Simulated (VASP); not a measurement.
# N (P6_3/mmc) in VASP: notebook, part 3 of 3

VASP 6.6.1. Earlier steps stand in the parts before.

**4. Relaxation of shape and atoms at fixed volume, PBE+D3(BJ) (20.66 Å³/atom)**

This run uses another cell than the first one, of 20.66 Å³/atom.

INCAR reads:

```
SYSTEM = N
PREC = Accurate ; ENCUT = 600
EDIFF = 1E-6 ; ISMEAR = 0
SIGMA = 0.02 ; LREAL = .FALSE.
LASPH = .TRUE. ; NELM = 60
ALGO = Normal ; ISIF = 4
LWAVE = .FALSE. ; LCHARG = .FALSE.
GGA = PE ; IVDW = 12
IBRION = 2 ; NSW = 50
EDIFFG = -0.01
```

KPOINTS reads:

```
Automatic mesh
0
G
  9 9 4
  0 0 0
```

POSCAR reads:

```
N
1.0
    3.6082818987      0.0000000000      0.0000000000
   -1.8041409494      3.1248637883      0.0000000000
    0.0000000000      0.0000000000      7.3283623782
N
4
Direct
    0.3333333333      0.6666666667      0.3243481465
    0.3333333333      0.6666666667      0.1756518535
    0.6666666667      0.3333333333      0.8243481465
    0.6666666667      0.3333333333      0.6756518535
```

Potentials or basis: VASP PAW PBE potentials, release 64 (N).

The run is started by

```
> cat potpaw_PBE.64/N/POTCAR > POTCAR
> mpirun -np 1 vasp_std > vasp.out
```

OUTCAR:

```text
SYSTEM = N
   PREC = Accurate
   ENCUT = 600
   EDIFF = 1E-6
   ISMEAR = 0
   LREAL = .FALSE.
   LASPH = .TRUE.
   NELM = 60
   ISIF = 4
   GGA = PE
   IVDW = 12
   IBRION = 2
   NSW = 50
   EDIFFG = -0.01
 IVDW          = 12

 ion  position               nearest neighbor table
   1  0.333  0.667  0.324-   2 1.09
   2  0.333  0.667  0.176-   1 1.09
   3  0.667  0.333  0.824-   4 1.09
   4  0.667  0.333  0.676-   3 1.09

  LATTYP: Found a hexagonal cell.
 ALAT       =     3.6082818987
 C/A-ratio  =     2.0309838821

  Lattice vectors:

 A1 = (   3.6082818987,   0.0000000000,   0.0000000000)
 A2 = (  -1.8041409494,   3.1248637883,   0.0000000000)
 A3 = (   0.0000000000,   0.0000000000,   7.3283623782)

Analysis of symmetry for initial positions (statically):
=====================================================================
 Subroutine PRICEL returns:
 Original cell was already a primitive cell.

 Routine SETGRP: Setting up the symmetry group for a
 hexagonal supercell.

 Subroutine GETGRP returns: Found 24 space group operations
 (whereof 12 operations were pure point group operations)
 out of a pool of 24 trial point group operations.

The static configuration has the point symmetry D_3d.
 The point group associated with its full space group is D_6h.

Analysis of symmetry for dynamics (positions and initial velocities):
=====================================================================
 Subroutine PRICEL returns:
 Original cell was already a primitive cell.

 Routine SETGRP: Setting up the symmetry group for a
 hexagonal supercell.

 Subroutine GETGRP returns: Found 24 space group operations
 (whereof 12 operations were pure point group operations)
 out of a pool of 24 trial point group operations.

The dynamic configuration has the point symmetry D_3d.
 The point group associated with its full space group is D_6h.

 Subroutine INISYM returns: Found 24 space group operations
 (whereof 12 operations are pure point group operations),
 and found     1 'primitive' translations

----------------------------------------------------------------------------------------

                                     Primitive cell

  volume of cell :      82.6301

  direct lattice vectors                    reciprocal lattice vectors
     3.608281899  0.000000000  0.000000000     0.277140209  0.160006974  0.000000000
    -1.804140949  3.124863788  0.000000000     0.000000000  0.320013949  0.000000000
     0.000000000  0.000000000  7.328362378     0.000000000  0.000000000  0.136456134

  length of vectors
     3.608281899  3.608281899  7.328362378     0.320013949  0.320013949  0.136456134

  position of ions in fractional coordinates (direct lattice)
     0.333333333  0.666666667  0.324348147
     0.333333333  0.666666667  0.175651853
     0.666666667  0.333333333  0.824348147
     0.666666667  0.333333333  0.675651853

  ion indices of the primitive-cell ions
   primitive index   ion index
                 1           1
                 2           2
                 3           3
                 4           4

----------------------------------------------------------------------------------------

 KPOINTS: Automatic mesh

Automatic generation of k-mesh.
 Grid dimensions read from file:
 generate k-points for:    9    9    4

 Generating k-lattice:

  Cartesian coordinates                     Fractional coordinates (reciprocal lattice)
     0.030793357  0.017778553  0.000000000     0.111111111 -0.000000000  0.000000000
     0.000000000  0.035557105  0.000000000     0.000000000  0.111111111  0.000000000
     0.000000000  0.000000000  0.034114034     0.000000000  0.000000000  0.250000000

  Length of vectors
     0.035557105  0.035557105  0.034114034

  Shift w.r.t. Gamma in fractional coordinates (k-lattice)
     0.000000000  0.000000000  0.000000000

 Subroutine IBZKPT returns following result:
 ===========================================

 Found     36 irreducible k-points:

 Following reciprocal coordinates:
            Coordinates               Weight
  0.000000  0.000000  0.000000      1.000000
  0.111111  0.000000  0.000000      6.000000
  0.222222  0.000000  0.000000      6.000000
  0.333333  0.000000  0.000000      6.000000
  0.444444  0.000000  0.000000      6.000000
  0.111111  0.111111  0.000000      6.000000
[... 16 lines left out ...]
  0.333333  0.222222  0.250000     24.000000
  0.333333  0.333333  0.250000      4.000000
 [... further k-points ...]
   k-points           NKPTS =     36   k-points in BZ     NKDIM =     36   number of bands    NBANDS=     14
   number of dos      NEDOS =    301   number of ions     NIONS =      4
   total plane-waves  NPLWV =  54000
   dimension x,y,z NGX =    30 NGY =   30 NGZ =   60
   dimension x,y,z NGXF=    60 NGYF=   60 NGZF=  120
   ions per type =               4
   NGX,Y,Z   is equivalent  to a cutoff of  13.82, 13.82, 13.61 a.u.
   NGXF,Y,Z  is equivalent  to a cutoff of  27.64, 27.64, 27.22 a.u.
 SYSTEM =  N
   PREC   = accura    normal or accurate (medium, high low for compatibility)
   ISTART =      0    job   : 0-new  1-cont  2-samecut
   ICHARG =      2    charge: 1-file 2-atom 10-const
   ISPIN  =      1    spin polarized calculation?
   LNONCOLLINEAR =      F non collinear calculations
   LSORBIT =      F    spin-orbit coupling
   LASPH  =      T    aspherical Exc in radial PAW
   ENCUT  =  600.0 eV  44.10 Ry    6.64 a.u.   7.21  7.21 14.64*2*pi/ulx,y,z
   NELM   =     60;   NELMIN=  2; NELMDL= -5     # of ELM steps
   EDIFF  = 0.1E-05   stopping-criterion for ELM
   LREAL  =      F    real-space projection
   EDIFFG = -.1E-01   stopping-criterion for IOM
   NSW    =     50    number of steps for IOM
   IBRION =      2    ionic relax: 0-MD 1-quasi-New 2-CG
   NFREE  =      1    steps in history (QN), initial steepest desc. (CG)
   ISIF   =      4    stress and relaxation
   ISYM   =      2    0-nonsym 1-usesym 2-fastsym
   POTIM  = 0.5000    time-step for ionic-motion
   TEBEG  =    0.0;   TEEND  =   0.0 temperature during run
   PSTRESS=    0.0 pullay stress
   NELECT =      20.0000    total number of electrons
   NUPDOWN=      -1.0000    fix difference up-down
   EMIN   =  10.00;   EMAX   =-10.00  energy-range for DOS
   EFERMI =   0.00;   METHOD = LEGACY
   ISMEAR =     0;   SIGMA  =   0.02  broadening in eV -4-tet -1-fermi 0-gaus
   EFERMI_NEDOS =   21; number of points for ismear=-14 and -15
   IALGO  =     38    algorithm
   IMIX   =      4    mixing-type and parameters
     AMIX     =   0.40;   BMIX     =  1.00
     AMIX_MAG =   1.60;   BMIX_MAG =  1.00
  volume/ion in A,a.u.               =      20.66       139.40
  Fermi-wavevector in a.u.,A,eV,Ry     =   1.020247  1.927987 14.162358  1.040904
  Thomas-Fermi vector in A             =   2.153806
   LORBIT       =      0    0 simple, 1 ext, 2 COOP (PROOUT), +10 PAW based schemes
   GGA     = PE    functional components
   LHFCALC =     F    Hartree Fock is set to
   AEXX    =    0.0000 exact exchange contribution
   IVDW    =    12    specifies the selected vdW correction
   LEPSILON=     F    determine dielectric tensor
   LRPA    =     F    only Hartree local field effects (RPA)
 conjugate gradient relaxation of ions
 non-spin polarized calculation
 Gauss-broadening in eV      SIGMA  =   0.02
  energy-cutoff  :      600.00
  volume of cell :       82.63
 maximum number of plane-waves:      2790
 NGX is ok and might be reduce to    30

--------------------------------------- Ionic step        1  -------------------------------------------

 number of electron      19.9999994 magnetization

 Free energy of the ion-electron system (eV)
  ---------------------------------------------------
  ext. energy  EPLUGINS =         0.00000000
  ---------------------------------------------------
  free energy    TOTEN  =       -33.18026621 eV

  energy without entropy =      -33.18026621  energy(sigma->0) =      -33.18026621

------------------------ aborting loop because EDIFF is reached ----------------------------------------

 Edisp (eV)   -0.24640

 E8    (eV) :    -0.0598
[... 285 lines left out ...]
--------------------------------------- Ionic step        8  -------------------------------------------

 number of electron      19.9999995 magnetization

 Free energy of the ion-electron system (eV)
  ---------------------------------------------------
  ext. energy  EPLUGINS =         0.00000000
  ---------------------------------------------------
  free energy    TOTEN  =       -33.26296304 eV

  energy without entropy =      -33.26296304  energy(sigma->0) =      -33.26296304

 E-fermi :  -5.7701     XC(G=0):  -6.7809

 val. band max:       -5.9110282716   @ k =   0.1111   0.1111   0.0000
 cond. band min:       0.8341010735   @ k =   0.4444   0.1111   0.0000
 fundamental gap:      6.7451293451
 Fermi energy:        -5.7700822915

 k-point     1 :       0.0000    0.0000    0.0000
  band No.  band energies     occupation
      1     -24.4372      2.00000
      2     -24.4075      2.00000
      3     -10.3549      2.00000
      4      -9.4079      2.00000
      5      -7.4119      2.00000
      6      -7.4119      2.00000
      7      -7.3415      2.00000
      8      -7.3415      2.00000
      9      -7.2999      2.00000
     10      -5.9224      2.00000
     11       2.0889      0.00000
     12       2.0889      0.00000
     13       2.4238      0.00000
     14       2.4238      0.00000
[... 377 lines left out ...]
      1     -24.3457      2.00000
      2     -24.3457      2.00000
      3      -9.6495      2.00000
      4      -9.6495      2.00000
      5      -7.9835      2.00000
      6      -7.9109      2.00000
      7      -7.9109      2.00000
      8      -7.8382      2.00000
      9      -6.2110      2.00000
     10      -6.2110      2.00000
     11       1.0594      0.00000
     12       1.5463      0.00000
     13       1.5463      0.00000
     14       1.8906      0.00000

 [... further k-points ...]

------------------------ aborting loop because EDIFF is reached ----------------------------------------

 Edisp (eV)   -0.24667

 E8    (eV) :    -0.0599
[... 27 lines left out ...]
  FREE ENERGIE OF THE ION-ELECTRON SYSTEM (eV)
  ---------------------------------------------------
  free  energy   TOTEN  =       -33.5096290296 eV

  energy  without entropy=      -33.5096290296  energy(sigma->0) =      -33.50962903

 reached required accuracy - stopping structural energy minimisation
```

CONTCAR:

```text
N
   1.00000000000000
     3.6072004703829483   -0.0000000000000007    0.0000000000000000
    -1.8036002352414597    3.1239272439050589    0.0000000000000000
     0.0000000000000000    0.0000000000000000    7.3327570807508247
  N
     4
Direct
     0.3333333332999970    0.6666666667000030    0.3258553067318897
     0.3333333332999970    0.6666666667000030    0.1741446932681103
     0.6666666667000030    0.3333333332999970    0.8258553067318898
     0.6666666667000030    0.3333333332999970    0.6741446932681101

  0.00000000E+00  0.00000000E+00  0.00000000E+00
  0.00000000E+00  0.00000000E+00  0.00000000E+00
  0.00000000E+00  0.00000000E+00  0.00000000E+00
  0.00000000E+00  0.00000000E+00  0.00000000E+00
```

Wall time 5.9 min (1 thread of Intel Xeon 8259CL, shared host); peak memory 0.23 GiB.

What came out:

- Free energy: -33.5096 eV
- Pressure after relaxing: 0.2 GPa
- Largest force after relaxing: 0.003 eV/Å
- Band gap on the k mesh: 6.75 eV (least direct gap 6.85 eV)
- Dispersion energy per atom: -0.062 eV

Forces on the atoms (eV/Å):
```
N    0.000  0.000  0.003
N    0.000  0.000 -0.003
N    0.000  0.000  0.003
N    0.000  0.000 -0.003
```

Stress tensor (GPa, compression positive):
```
0.26 0.00 0.00
0.00 0.26 0.00
0.00 0.00 0.15
```

Final structure:
```yaml
crystal:
  lattice:
    - [3.60720, 0.00000, 0.00000]
    - [-1.80360, 3.12393, 0.00000]
    - [0.00000, 0.00000, 7.33276]
  atoms:
    - { symbol: N, position: [0.33333, 0.66667, 0.32586] }
    - { symbol: N, position: [0.33333, 0.66667, 0.17414] }
    - { symbol: N, position: [0.66667, 0.33333, 0.82586] }
    - { symbol: N, position: [0.66667, 0.33333, 0.67414] }
```

Caveat: the standard files for N, O and F lose accuracy on very short bonds. A k mesh can miss the band edges.

**5. The runs side by side**

```csv
task,cell,cutoff (eV),gap on the mesh (eV),pressure (GPa),largest force (eV/Å)
single point,"a = 3.875, b = 3.875, c = 7.655 Å, angles 90.0, 90.0, 120.0°, 4 atoms, atomic positions A",520,7.22,1.7,1.74
single point,"a = 3.921, b = 3.921, c = 7.759 Å, angles 90.0, 90.0, 120.0°, 4 atoms, atomic positions B",520,7.28,1.6,1.73
relaxation of shape and atoms at fixed volume,"relaxed from a = 3.608, b = 3.608, c = 7.328 Å, angles 90.0, 90.0, 120.0°, 4 atoms, atomic positions C",600,6.75,0.2,-
```

Alike in all rows: level PBE+D3(BJ); potentials or basis VASP PAW PBE potentials, release 64 (N); no spin polarisation; k mesh 9 × 9 × 4; smearing gaussian 0.02 eV.

Caveats: the standard files for N, O and F lose accuracy on very short bonds; forces of over 1 eV/Å act on the atoms, so gaps and moduli don't describe the material at rest (at least some runs); the stress differs along the axes, from -0 to 6 GPa (at least some runs); the stress differs along the axes, from -0 to 5 GPa (at least some runs).

Absolute energies hang on the potentials; compare differences alone.
